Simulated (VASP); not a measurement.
The system is CuO.

```xyz
6
Lattice="4.1609 0.0000 0.0000 0.0000 4.1609 0.0000 0.0000 0.0000 3.8876" Properties=species:S:1:pos:R:3 pbc="T T T"
Cu    2.0805    0.0000    1.9438
Cu    0.0000    2.0805    1.9438
Cu    0.0000    0.0000    0.0000
O     0.0000    0.0000    1.9438
O     2.0805    0.0000    0.0000
O     0.0000    2.0805    0.0000
```

| Property | Result |
| --- | --- |
| Program | VASP 6.6.1 |
| Task | relaxation of cell and atoms |
| Functional | r2SCAN |
| Dispersion | D3(BJ) |
| Potentials or basis | VASP PAW PBE potentials, release 64 (Cu, O) |
| Cutoff | 600 eV |
| k mesh | 7 × 7 × 7 |
| Occupations | fermi-dirac, width 0.05 eV |
| Spin | no spin polarisation |

At the start: pressure -5.9 GPa; volume 11.22 Å³/atom.

Question: How do energy, volume and symmetry change on relaxing?

Answer: Over 10 steps the energy falls by 8.4 meV/atom and the volume is 10.74 Å³/atom (-4.3 %); space group P4/mmm (No. 123, to 0.1 Å) before and after.

The path:
| step | energy change (eV) | largest force (eV/Å) | pressure (GPa) | volume (Å³) |
| --- | --- | --- | --- | --- |
| 1 | 0.0000 | 0.0000 | -5.87 | 67.31 |
| 2 | -0.0167 | 0.0000 | 4.76 | 63.38 |
| 3 | -0.0443 | 0.0000 | -0.27 | 65.06 |
| 4 | -0.0443 | 0.0000 | -0.05 | 65.02 |
| 5 | -0.0484 | 0.0000 | -0.06 | 64.75 |
| 6 | -0.0502 | 0.0000 | 0.09 | 64.46 |
| 7 | -0.0502 | 0.0000 | 0.08 | 64.39 |
| 8 | -0.0502 | 0.0000 | 0.22 | 64.38 |
| 9 | -0.0502 | 0.0000 | -0.31 | 64.54 |
| 10 | -0.0503 | 0.0000 | -0.04 | 64.44 |

Final structure:
```yaml
crystal:
  lattice:
    - [4.08410, 0.00000, 0.00000]
    - [0.00000, 4.08410, 0.00000]
    - [0.00000, 0.00000, 3.86337]
  atoms:
    - { symbol: Cu, position: [0.50000, 0.00000, 0.50000] }
    - { symbol: Cu, position: [0.00000, 0.50000, 0.50000] }
    - { symbol: Cu, position: [0.00000, 0.00000, 0.00000] }
    - { symbol: O, position: [0.00000, 0.00000, 0.50000] }
    - { symbol: O, position: [0.50000, 0.00000, 0.00000] }
    - { symbol: O, position: [0.00000, 0.50000, 0.00000] }
```

Caveat: the PAW data sets were made with another functional, which shifts forces and pressure a little; an odd number of electrons without spin polarisation forces a metal; a magnetic or distorted state may lie lower.

Cost: the r2SCAN+D3(BJ) cell relaxation behind this (6 atoms in its input) took 16 min of wall time on one MPI rank of Intel Xeon 6975P-C (Granite Rapids). Launch command: `mpirun -np 1 vasp_std > vasp.out`. The host was shared, so the time is rough.
